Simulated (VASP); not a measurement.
Input of a VASP 6.6.1 run:

INCAR

```
SYSTEM = Ga2SnO
PREC     = Accurate       ! precision mode
ENCUT    = 600            ! plane-wave cutoff, eV
EDIFF    = 1E-6           ! SCF threshold, eV
ISMEAR   = 0              ! smearing method
SIGMA    = 0.15           ! smearing width, eV
LREAL    = .FALSE.        ! projectors in reciprocal space
LASPH    = .TRUE.         ! aspherical terms in the spheres
NELM     = 120            ! most SCF steps
ALGO     = Normal         ! electronic algorithm
ISIF     = 2              ! what is computed and relaxed
LWAVE    = .FALSE.        ! write WAVECAR
LCHARG   = .FALSE.        ! write CHGCAR
GGA      = PE             ! functional
NBANDS   = 31             ! bands
GGA_COMPAT= .FALSE.
```

Contents of KPOINTS:

```
Automatic mesh
0
G
  5 3 3
  0 0 0
```

POSCAR

```
Ga2SnO
1.0
    3.1054257813      0.0000000000      0.0000000000
    0.0000000000      4.7838508619      0.0000000000
    0.0000000000      0.0000000000      5.2401899878
Ga Sn O
2 1 1
Direct
    0.0000000000      0.5000000000      0.8509746571
    0.0000000000      0.0000000000      0.0319030735
    0.5000000000      0.0000000000      0.5086749387
    0.5000000000      0.5000000000      0.6084463507
```

Potentials or basis: VASP PAW PBE potentials, release 64 (Ga_d, Sn_d, O).

Command:

```console
$ cat potpaw_PBE.64/Ga_d/POTCAR potpaw_PBE.64/Sn_d/POTCAR potpaw_PBE.64/O/POTCAR > POTCAR
$ mpirun -np 1 vasp_std > vasp.out
```

Estimate the pressure.

0.2 GPa.

Predict the band gap on the k mesh.

zero (bands 23 and 24 overlap by 1.08 eV).

Estimate the largest force.

0.042 eV/Å.

Stress tensor (GPa, compression positive):
```
0.29 0.00 0.00
0.00 0.12 0.00
0.00 0.00 0.06
```

Caveat: the k points lie up to 0.44 Å⁻¹ apart, too coarse for converged energies and pressures of a metal; spin-orbit coupling is left out, which moves the levels of the heavy elements.

Cost: the PBE single point behind this (4 atoms in its input) took 43 s of wall time on one MPI rank of Intel Xeon 8481C. The host was shared with other jobs, which can slow a run.
